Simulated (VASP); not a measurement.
# NbTe4Mo (P-3m1) in VASP: further runs, part 2 of 3

VASP 6.6.1. Earlier steps stand in the parts before.

**3. Single point, PBE**

This run uses another cell than the first one, of 28.74 Å³/atom.

File INCAR:

```
PREC = Accurate
ENCUT = 520
EDIFF = 1E-6
ISMEAR = 0
SIGMA = 0.1
LREAL = False
LASPH = True
NELM = 80
ALGO = Normal
ISIF = 2
LWAVE = False
LCHARG = True
GGA = PE
LELF = True
LVHAR = True
NBANDS = 34
```

File KPOINTS:

```
Automatic mesh
0
Gamma
  6 6 2
```

File POSCAR:

```
NbTe4Mo
1.0
    3.7281216500      0.0000000000      0.0000000000
   -1.8640608200      3.2286480600      0.0000000000
    0.0000000000      0.0000000000     14.3259585100
Nb Te Mo
1 4 1
Direct
    0.0000000000      0.0000000000      0.5000000000
    0.6666666700      0.3333333300      0.3728161200
    0.6666666700      0.3333333300      0.8728161200
    0.3333333300      0.6666666700      0.1271838800
    0.3333333300      0.6666666700      0.6271838800
    0.0000000000      0.0000000000      0.0000000000
```

Potentials or basis: VASP PAW PBE potentials, release 64 (Nb_sv, Te, Mo_sv).

Command:

```console
cat potpaw_PBE.64/Nb_sv/POTCAR potpaw_PBE.64/Te/POTCAR potpaw_PBE.64/Mo_sv/POTCAR > POTCAR
mpirun -np 1 vasp_std > vasp.out
```

OUTCAR:

```text
PREC = Accurate
   ENCUT = 520
   EDIFF = 1E-6
   ISMEAR = 0
   LREAL = False
   LASPH = True
   NELM = 80
   ISIF = 2
   GGA = PE

 ion  position               nearest neighbor table
   1  0.000  0.000  0.500-   2 2.82   5 2.82   5 2.82   2 2.82   2 2.82   5 2.82
   2  0.667  0.333  0.373-   1 2.82   1 2.82   1 2.82
   3  0.667  0.333  0.873-   6 2.82   6 2.82   6 2.82
   4  0.333  0.667  0.127-   6 2.82   6 2.82   6 2.82
   5  0.333  0.667  0.627-   1 2.82   1 2.82   1 2.82
   6  0.000  0.000  0.000-   3 2.82   4 2.82   4 2.82   3 2.82   3 2.82   4 2.82

  LATTYP: Found a hexagonal cell.
 ALAT       =     3.7281216500
 C/A-ratio  =     3.8426746375

  Lattice vectors:

 A1 = (   3.7281216500,   0.0000000000,   0.0000000000)
 A2 = (  -1.8640608200,   3.2286480600,   0.0000000000)
 A3 = (   0.0000000000,   0.0000000000,  14.3259585100)

Analysis of symmetry for initial positions (statically):
=====================================================================
 Subroutine PRICEL returns:
 Original cell was already a primitive cell.

 Routine SETGRP: Setting up the symmetry group for a
 hexagonal supercell.

 Subroutine GETGRP returns: Found 12 space group operations
 (whereof 12 operations were pure point group operations)
 out of a pool of 24 trial point group operations.

The static configuration has the point symmetry D_3d.

Analysis of symmetry for dynamics (positions and initial velocities):
=====================================================================
 Subroutine PRICEL returns:
 Original cell was already a primitive cell.

 Routine SETGRP: Setting up the symmetry group for a
 hexagonal supercell.

 Subroutine GETGRP returns: Found 12 space group operations
 (whereof 12 operations were pure point group operations)
 out of a pool of 24 trial point group operations.

The dynamic configuration has the point symmetry D_3d.

[... 115 lines left out ...]
     AMIX_MAG =   1.60;   BMIX_MAG =  1.00
  volume/ion in A,a.u.               =      28.74       193.95
  Fermi-wavevector in a.u.,A,eV,Ry     =   1.090737  2.061194 16.186951  1.189707
  Thomas-Fermi vector in A             =   2.226968
   LORBIT       =      0    0 simple, 1 ext, 2 COOP (PROOUT), +10 PAW based schemes
   GGA     = PE    functional components
   LHFCALC =     F    Hartree Fock is set to
   AEXX    =    0.0000 exact exchange contribution
   IVDW    =     0    specifies the selected vdW correction
   LEPSILON=     F    determine dielectric tensor
   LRPA    =     F    only Hartree local field effects (RPA)
 non-spin polarized calculation
 Gauss-broadening in eV      SIGMA  =   0.10
  energy-cutoff  :      520.00
  volume of cell :      172.44
 maximum number of plane-waves:      4674
 NGX is ok and might be reduce to    28

 number of electron      50.9999996 magnetization

 Free energy of the ion-electron system (eV)
  ---------------------------------------------------
  ext. energy  EPLUGINS =         0.00000000
  ---------------------------------------------------
  free energy    TOTEN  =       -35.10940655 eV

  energy without entropy =      -35.09165582  energy(sigma->0) =      -35.10053119

 E-fermi :   7.0176     XC(G=0):  -9.7612

 val. band max:        6.9620332936   @ k =   0.0000   0.0000   0.0000
 cond. band min:       7.0366597118   @ k =   0.1667   0.1667   0.0000
 fundamental gap:      0.0746264182
 Fermi energy:         7.0175538873

 k-point     1 :       0.0000    0.0000    0.0000
  band No.  band energies     occupation
      1     -54.5219      2.00000
      2     -48.4845      2.00000
      3     -28.6004      2.00000
      4     -28.6004      2.00000
      5     -28.5234      2.00000
      6     -24.5370      2.00000
[... 507 lines left out ...]
     33       9.8749      0.00000
     34       9.8749      0.00000

------------------------ aborting loop because EDIFF is reached ----------------------------------------

  FORCE on cell =-STRESS in cart. coord.  units (eV):
  Direction    XX          YY          ZZ          XY          YZ          ZX
  --------------------------------------------------------------------------------------
  -------------------------------------------------------------------------------------
  Total       -4.2915148     -4.2915148     -2.2983615     -0.0000000      0.0000000     -0.0000000
  in kB      -39.8737169    -39.8737170    -21.3547476     -0.0000001      0.0000000     -0.0000000
  external PRESSURE =     -33.7007271 kB  Pullay stress =       0.0000000 kB

 VOLUME and BASIS-vectors are now :
 -----------------------------------------------------------------------------
  energy-cutoff  :      520.00
  volume of cell :      172.44
      direct lattice vectors                 reciprocal lattice vectors
     3.728121650  0.000000000  0.000000000     0.268231591  0.154863580  0.000000000
    -1.864060820  3.228648060  0.000000000     0.000000000  0.309727162  0.000000000
     0.000000000  0.000000000 14.325958510     0.000000000  0.000000000  0.069803357

 POSITION                                       TOTAL-FORCE (eV/Angst)
 -----------------------------------------------------------------------------------
      0.00000      0.00000      7.16298         0.000000      0.000000     -0.000000
      1.86406      1.07622      5.34095         0.000000      0.000000      0.008390
      1.86406      1.07622     12.50393        -0.000000     -0.000000      0.613563
     -0.00000      2.15243      1.82203        -0.000000      0.000000     -0.613563
     -0.00000      2.15243      8.98501        -0.000000      0.000000     -0.008390
      0.00000      0.00000      0.00000         0.000000      0.000000     -0.000000
 -----------------------------------------------------------------------------------
    total drift:                               -0.000000     -0.000000      0.000000

  FREE ENERGIE OF THE ION-ELECTRON SYSTEM (eV)
  ---------------------------------------------------
  free  energy   TOTEN  =       -35.1094065466 eV

  energy  without entropy=      -35.0916558246  energy(sigma->0) =      -35.10053119
```

It took 54 s on 1 thread of Intel Xeon 6975P-C (Granite Rapids), shared host; peak memory 0.31 GiB.

Results:

* Free energy: -35.1094 eV
* Pressure: -3.4 GPa
* Largest force: 0.614 eV/Å
* Band gap on the k mesh: zero (an odd number of electrons rules out a gap without spin polarisation)

Forces on the atoms (eV/Å):
```
Nb   0.000  0.000  0.000
Te   0.000  0.000  0.008
Te   0.000  0.000  0.614
Te   0.000  0.000 -0.614
Te   0.000  0.000 -0.008
Mo   0.000  0.000  0.000
```

Caveat: the cell stands under tension; spin-orbit coupling is left out, which moves the levels of the heavy elements; this functional lacks dispersion, which binds layers or chains, so the pressure and a relaxed spacing across them are unreliable; an odd number of electrons without spin polarisation forces a metal; a magnetic or distorted state may lie lower.

**4. Single point, PBE, collinear spin**

File INCAR:

```
  PREC = Accurate
  ENCUT = 520
  EDIFF = 1E-6
  ISMEAR = 0
  SIGMA = 0.1
  LREAL = F
  LASPH = T
  NELM = 150
  ALGO = Normal
  ISIF = 2
  LWAVE = F
  LCHARG = F
  ISPIN = 2
  MAGMOM = 1 0 0 0 0 1
  LORBIT = 11
  LMAXMIX = 4
  GGA = PE
  NBANDS = 38
```

File KPOINTS:

```
regular mesh
0
Gamma
  6 6 1
```

File POSCAR:

```
NbTe4Mo
1.0
    3.5920834863      0.0000000000      0.0000000000
   -1.7960417432      3.1108355517      0.0000000000
    0.0000000000      0.0000000000     15.1219750619
Nb Te Mo
1 4 1
Direct
    0.0000000000      0.0000000000      0.5000000000
    0.6666666667      0.3333333333      0.3753055169
    0.6666666667      0.3333333333      0.8796291911
    0.3333333333      0.6666666667      0.1203708089
    0.3333333333      0.6666666667      0.6246944831
    0.0000000000      0.0000000000      0.0000000000
```

Potentials or basis: VASP PAW PBE potentials, release 64 (Nb_sv, Te, Mo_sv).

Command:

```console
cat potpaw_PBE.64/Nb_sv/POTCAR potpaw_PBE.64/Te/POTCAR potpaw_PBE.64/Mo_sv/POTCAR > POTCAR
mpirun -np 1 vasp_std > vasp.out
```

OUTCAR:

```text
PREC = Accurate
   ENCUT = 520
   EDIFF = 1E-6
   ISMEAR = 0
   LREAL = F
   LASPH = T
   NELM = 150
   ISIF = 2
   ISPIN = 2
   LORBIT = 11
   GGA = PE

 ion  position               nearest neighbor table
   1  0.000  0.000  0.500-   2 2.80   5 2.80   2 2.80   5 2.80   2 2.80   5 2.80
   2  0.667  0.333  0.375-   1 2.80   1 2.80   1 2.80
   3  0.667  0.333  0.880-   6 2.76   6 2.76   6 2.76
   4  0.333  0.667  0.120-   6 2.76   6 2.76   6 2.76
   5  0.333  0.667  0.625-   1 2.80   1 2.80   1 2.80
   6  0.000  0.000  0.000-   3 2.76   4 2.76   3 2.76   4 2.76   3 2.76   4 2.76

  LATTYP: Found a hexagonal cell.
 ALAT       =     3.5920834863
 C/A-ratio  =     4.2098061249

  Lattice vectors:

 A1 = (   3.5920834863,   0.0000000000,   0.0000000000)
 A2 = (  -1.7960417432,   3.1108355517,   0.0000000000)
 A3 = (   0.0000000000,   0.0000000000,  15.1219750619)

[... 757 lines left out ...]
  -------------------------------------------------------------------------------------
  Total        0.0752218      0.0752218      0.2670940     -0.0000000     -0.0000000      0.0000000
  in kB        0.7132181      0.7132181      2.5324605     -0.0000000     -0.0000000      0.0000000
  external PRESSURE =       1.3196322 kB  Pullay stress =       0.0000000 kB

 VOLUME and BASIS-vectors are now :
 -----------------------------------------------------------------------------
  energy-cutoff  :      520.00
  volume of cell :      168.98
      direct lattice vectors                 reciprocal lattice vectors
     3.592083486  0.000000000  0.000000000     0.278389966  0.160728522  0.000000000
    -1.796041743  3.110835552  0.000000000     0.000000000  0.321457044  0.000000000
     0.000000000  0.000000000 15.121975062     0.000000000  0.000000000  0.066128928

 POSITION                                       TOTAL-FORCE (eV/Angst)
 -----------------------------------------------------------------------------------
      0.00000      0.00000      7.56099        -0.000000      0.000000      0.000000
      1.79604      1.03695      5.67536         0.000000      0.000000     -0.011358
      1.79604      1.03695     13.30173        -0.000000      0.000000     -0.035556
     -0.00000      2.07389      1.82024         0.000000     -0.000000      0.035556
     -0.00000      2.07389      9.44661        -0.000000     -0.000000      0.011358
      0.00000      0.00000      0.00000        -0.000000      0.000000      0.000000
 -----------------------------------------------------------------------------------
    total drift:                               -0.000000      0.000000      0.000000

  FREE ENERGIE OF THE ION-ELECTRON SYSTEM (eV)
  ---------------------------------------------------
  free  energy   TOTEN  =       -35.2669111573 eV

  energy  without entropy=      -35.2386855403  energy(sigma->0) =      -35.25279835

 total charge

# of ion       s       p       d       tot
------------------------------------------
    1        2.145   6.001   2.443  10.589
    2        1.385   1.981   0.053   3.419
    3        1.389   1.941   0.057   3.388
    4        1.389   1.941   0.057   3.388
    5        1.385   1.981   0.053   3.419
    6        2.250   6.135   3.907  12.292
--------------------------------------------------
tot          9.945  19.979   6.570  36.494

 magnetization (x)

# of ion       s       p       d       tot
------------------------------------------
    1        0.000   0.000   0.002   0.002
    2       -0.000  -0.000   0.000  -0.000
    3        0.000  -0.000   0.000  -0.000
    4        0.000  -0.000   0.000  -0.000
    5       -0.000  -0.000   0.000  -0.000
    6        0.000   0.000   0.000   0.000
--------------------------------------------------
tot          0.000  -0.000   0.002   0.002
```

OSZICAR:

```text
N       E                     dE             d eps       ncg     rms          rms(c)
DAV:   1     0.387197976445E+03    0.38720E+03   -0.22855E+04  1144   0.118E+03
DAV:   2    -0.703573739213E+01   -0.39423E+03   -0.37763E+03  1402   0.340E+02
DAV:   3    -0.346162090681E+02   -0.27580E+02   -0.27043E+02  1576   0.769E+01
DAV:   4    -0.364839310912E+02   -0.18677E+01   -0.18551E+01  1712   0.183E+01
[... 17 lines left out ...]
DAV:  22    -0.352669019972E+02   -0.28228E-04   -0.20399E-04  1384   0.465E-02    0.844E-03
DAV:  23    -0.352669096298E+02   -0.76326E-05   -0.69160E-05  1658   0.263E-02    0.894E-03
DAV:  24    -0.352669106934E+02   -0.10636E-05   -0.47818E-06  1180   0.755E-03    0.617E-03
DAV:  25    -0.352669111573E+02   -0.46397E-06   -0.28408E-06   998   0.516E-03
   1 F= -.35266911E+02 E0= -.35252798E+02  d E =-.282256E-01  mag=    -0.0008
```

It took 1.8 min on 1 thread of Intel Xeon 6975P-C (Granite Rapids), shared host; peak memory 0.38 GiB.

Results:

| Item | Value |
| --- | --- |
| Free energy | -35.2669 eV |
| Pressure | 0.1 GPa |
| Largest force | 0.036 eV/Å |
| Net moment | 0.00 μB per cell |
| Valence electrons inside the program's atomic spheres | Nb 10.59; Te 3.42, 3.39 (each value once); Mo 12.29 |

Forces in eV/Å, atoms in the order of the input:
```
Nb   0.000  0.000  0.000
Te   0.000  0.000 -0.011
Te   0.000  0.000 -0.036
Te   0.000  0.000  0.036
Te   0.000  0.000  0.011
Mo   0.000  0.000  0.000
```

Stress tensor (GPa, compression positive):
```
0.07 0.00 0.00
0.00 0.07 0.00
0.00 0.00 0.25
```

Levels at points of the mesh, in eV from the Fermi level:
Spin up:
```
           k point  band 21  band 22  band 23  band 24  band 25  band 26  band 27  band 28  band 29  band 30
(0.00, 0.00, 0.00)    -1.26    -0.96    -0.96    -0.28     0.10     0.10     0.94     0.94     1.28     1.28
(0.50, 0.00, 0.00)    -2.35    -1.92    -1.86    -1.20    -0.96    -0.53     0.33     0.82     1.67     1.86
```
Spin down:
```tsv
k point	band 22	band 23	band 24	band 25	band 26	band 27	band 28	band 29
(0.00, 0.00, 0.00)	-0.96	-0.96	-0.28	0.10	0.10	0.94	0.94	1.28
(0.50, 0.00, 0.00)	-1.92	-1.86	-1.20	-0.96	-0.53	0.33	0.82	1.68
```

Caveat: the k points lie up to 0.42 Å⁻¹ apart; spin-orbit coupling is left out, which moves the levels of the heavy elements; this functional lacks dispersion, which binds layers or chains, so the pressure and a relaxed spacing across them are unreliable.

**5. Relaxation of cell and atoms, PBE**

This run uses another cell than the first one, of 28.74 Å³/atom.

File INCAR:

```
  PREC = Accurate
  ENCUT = 600
  EDIFF = 1E-6
  ISMEAR = 0
  SIGMA = 0.1
  LREAL = False
  LASPH = True
  NELM = 100
  ALGO = Normal
  ISIF = 3
  LWAVE = False
  LCHARG = False
  GGA = PE
  IBRION = 2
  NSW = 90
  EDIFFG = -0.04
```

File KPOINTS:

```
regular mesh
0
Gamma
  6 6 2
```

File POSCAR:

```
NbTe4Mo
1.0
    3.7281216500      0.0000000000      0.0000000000
   -1.8640608200      3.2286480600      0.0000000000
    0.0000000000      0.0000000000     14.3259585100
Nb Te Mo
1 4 1
Direct
    0.0000000000      0.0000000000      0.5000000000
    0.6666666700      0.3333333300      0.3728161200
    0.6666666700      0.3333333300      0.8728161200
    0.3333333300      0.6666666700      0.1271838800
    0.3333333300      0.6666666700      0.6271838800
    0.0000000000      0.0000000000      0.0000000000
```

Command:

```console
cat potpaw_PBE.64/Nb_sv/POTCAR potpaw_PBE.64/Te/POTCAR potpaw_PBE.64/Mo_sv/POTCAR > POTCAR
mpirun -np 1 vasp_std > vasp.out
```

Run time: 11 min. Hardware: 1 thread of Intel Xeon 6975P-C (Granite Rapids), shared host; peak memory 0.4 GiB.

Results (log left out):

| Item | Value |
| --- | --- |
| Free energy | -35.2733 eV |
| Relaxed volume | 27.76 Å³/atom |
| Relaxed cell | a = 3.593 Å, b = 3.593 Å, c = 14.897 Å, α = 90.00°, β = 90.00°, γ = 120.00° |
| Space group after relaxing (to 0.1 Å) | P-3m1 (No. 164) |
| Energy gained by relaxing | 27.4 meV/atom |
| Ionic steps | 14 |
| Pressure after relaxing | 0.0 GPa |
| Largest force after relaxing | 0.034 eV/Å |
| Band gap on the k mesh | zero (an odd number of electrons rules out a gap without spin polarisation) |

Forces in eV/Å, atoms in the order of the input:
```
Nb   0.000  0.000  0.000
Te   0.000  0.000  0.028
Te   0.000  0.000  0.034
Te   0.000  0.000 -0.034
Te   0.000  0.000 -0.028
Mo   0.000  0.000  0.000
```

The path:
```
step  energy change (eV)  largest force (eV/Å)  pressure (GPa)  volume (Å³)
   1              0.0000                0.6141           -3.38       172.44
   2             -0.0096                1.0130            4.45       157.75
   3             -0.1020                0.4913            0.27       164.64
   4             -0.1422                0.1966            0.16       163.63
   5             -0.1526                0.1464            0.05       162.45
   6             -0.1539                0.0508            0.08       162.77
   7             -0.1539                0.0619            0.08       162.73
   8             -0.1548                0.0685            0.01       163.06
   9             -0.1572                0.0876           -0.15       164.03
  10             -0.1596                0.1279           -0.48       165.98
  11             -0.1599                0.1237           -0.48       166.01
  12             -0.1608                0.1110           -0.41       166.09
  13             -0.1623                0.0854           -0.28       166.25
  14             -0.1642                0.0341           -0.01       166.58
```

Final structure:
```yaml
crystal:
  lattice:
    - [3.59333, 0.00000, 0.00000]
    - [-1.79667, 3.11192, 0.00000]
    - [0.00000, 0.00000, 14.89670]
  atoms:
    - { symbol: Nb, position: [0.00000, 0.00000, 0.50000] }
    - { symbol: Te, position: [0.66667, 0.33333, 0.37334] }
    - { symbol: Te, position: [0.66667, 0.33333, 0.87746] }
    - { symbol: Te, position: [0.33333, 0.66667, 0.12254] }
    - { symbol: Te, position: [0.33333, 0.66667, 0.62666] }
    - { symbol: Mo, position: [0.00000, 0.00000, 0.00000] }
```

Levels at points of the mesh, in eV from the Fermi level:
```tsv
k point	band 21	band 22	band 23	band 24	band 25	band 26	band 27	band 28	band 29	band 30
(0.00, 0.00, 0.00)	-1.25	-0.92	-0.92	-0.23	0.11	0.11	0.97	0.97	1.27	1.27
(0.50, 0.00, 0.00)	-2.35	-1.87	-1.84	-1.18	-0.94	-0.53	0.36	0.85	1.68	1.85
(0.00, 0.00, 0.50)	-0.92	-0.92	-0.83	-0.24	0.11	0.11	0.97	0.97	1.26	1.26
(0.50, 0.00, 0.50)	-2.35	-2.28	-1.68	-1.17	-0.92	-0.55	0.36	0.85	1.68	1.93
```

Caveat: spin-orbit coupling is left out, which moves the levels of the heavy elements; this functional lacks dispersion, which binds layers or chains, so the pressure and a relaxed spacing across them are unreliable; an odd number of electrons without spin polarisation forces a metal; a magnetic or distorted state may lie lower.

[end of part 2 of 3]

The gap in the log of VASP goes by the Fermi energy; the results here count the filled bands.